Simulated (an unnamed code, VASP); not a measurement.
**One calculation of LiTa, two programs**

```
CELL_PARAMETERS angstrom
0.00000 2.29929 2.29929
2.29929 0.00000 2.29929
2.29929 2.29929 0.00000
ATOMIC_POSITIONS crystal
Li 0.00000 0.00000 0.00000
Ta 0.50000 0.50000 0.50000
```

Alike in both runs: task single point; functional r2SCAN; k mesh 13 × 13 × 13; occupations gaussian, width 0.0956 eV; no spin polarisation.

```csv
,VASP,unnamed code
version,VASP 6.6.1,unnamed code
potentials or method,"VASP PAW PBE potentials, release 64 (Li_sv, Ta_pv)",PAW plane waves
plane-wave cutoff (eV),830,500
valence electrons in the cell,14,16
```

|  | VASP | unnamed code | unnamed code less VASP |
| --- | --- | --- | --- |
| pressure (GPa) | 35.3 | 35.0 | -0.26 |

VASP's potentials were made for PBE, not for r2SCAN. Both programs put the cell under a high pressure, so it lies far from rest at this level. VASP's potentials hold 14 valence electrons a cell and the unnamed code's 16, so a difference there can come from the potentials and not from the codes.

Spin-orbit coupling is off throughout.
